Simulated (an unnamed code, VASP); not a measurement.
Two plane-wave programs on V

```
V
1.0
     0.00000    3.81540    3.81540
     3.81540    0.00000    3.81540
     3.81540    3.81540    0.00000
V
8
Cartesian
  2.8615 2.8615 2.8615
  4.7693 4.7693 2.8615
  4.7693 2.8615 4.7693
  2.8615 4.7693 4.7693
  4.7692 4.7692 6.6770
  6.6770 6.6770 6.6770
  4.7692 6.6770 4.7692
  6.6770 4.7692 4.7692
```

Alike in both runs: functional PBE; k mesh 6 × 6 × 6; occupations gaussian, width 0.1 eV; collinear spin.

The unnamed code relaxed the structure, and its values are those at the end. VASP's run is a single point on that final structure, the one shown.

```csv
,VASP,unnamed code
version,VASP 6.6.1,unnamed code
potentials or method,"VASP PAW PBE potentials, release 64 (V_sv)","scalar-relativistic, plane waves, PAW"
plane-wave cutoff (eV),520,420
valence electrons in the cell,104,104
```

|  | VASP | unnamed code | unnamed code less VASP |
| --- | --- | --- | --- |
| gap on the k mesh at the Fermi level (eV) | none | none | - |
| pressure (GPa) | 0.2 | 0.0 | -0.17 |
| net moment per atom (μB) | 0.00 | 0.00 | 0.000 |

A gap of «none» marks a metal or a gap that the smearing closes. The functional is the same, so the differences come from potentials, cutoffs and numerics. The unnamed code's warnings: seeded moment not kept.

Run times:

|  | unnamed code | VASP |
| --- | --- | --- |
| wall time | 129 s | not given |
| run on | 1 thread | 1 core |
| processor | Arm Neoverse V2 | Intel Xeon 6975P-C (Granite Rapids) |
| launch command | `dft run input.yaml --threads 1 --pin off --max-ram 2560MiB --backend cpu --events-out ev --progress --plain --runs-dir out` | `mpirun -np 1 vasp_std > vasp.out` |

Each time is that of a single run on a shared host, so it is rough. The unnamed code's time covers its whole relaxation, of 10 steps. The unnamed code was a development build. These times show the scale of the cost.
